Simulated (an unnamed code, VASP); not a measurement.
**Two plane-wave programs on Bi3S**

```xyz
4
Lattice="0.0000 3.7989 3.7989 3.7989 0.0000 3.7989 3.7989 3.7989 0.0000" Properties=species:S:1:pos:R:3 pbc="T T T"
Bi    0.0000    0.0000    0.0000
Bi    1.8995    1.8995    1.8995
Bi    5.6984    5.6984    5.6984
S     3.7989    3.7989    3.7989
```

Alike in both runs: functional PBE; k mesh 4 × 4 × 4; occupations gaussian, width 0.1 eV; no spin polarisation.

The unnamed code relaxed the structure, and its values are those at the end. VASP's run is a single point on that final structure, the one shown.

|  | VASP | unnamed code |
| --- | --- | --- |
| version | VASP 6.6.1 | unnamed code |
| potentials or method | VASP PAW PBE potentials, release 64 (Bi_d, S) | scalar-relativistic, plane waves, PAW |
| plane-wave cutoff (eV) | 500 | 420 |
| valence electrons in the cell | 51 | 51 |

|  | VASP | unnamed code | unnamed code less VASP |
| --- | --- | --- | --- |
| gap on the k mesh at the Fermi level (eV) | none | none | - |
| pressure (GPa) | -0.1 | 0.0 | +0.06 |

A gap of «none» marks a metal or a gap that the smearing closes. With one functional, cell and mesh, what is left measures potentials, basis and numerics.

Neither program's run includes spin-orbit coupling.

Cost of the runs:

|  | unnamed code | VASP |
| --- | --- | --- |
| wall time | 65 s | not given |
| run on | 1 thread | 1 core |
| processor | AMD EPYC (Zen 3) | Intel Xeon 8259CL |
| launch command | `dft run input.yaml --threads 1 --pin off --max-ram 2560MiB --backend cpu --events-out ev --progress --plain --runs-dir out` | `mpirun -np 1 vasp_std > vasp.out` |

Each run was timed once on a shared host, so it is rough. The unnamed code's time covers its whole relaxation, of 9 steps. The unnamed code was a development build.
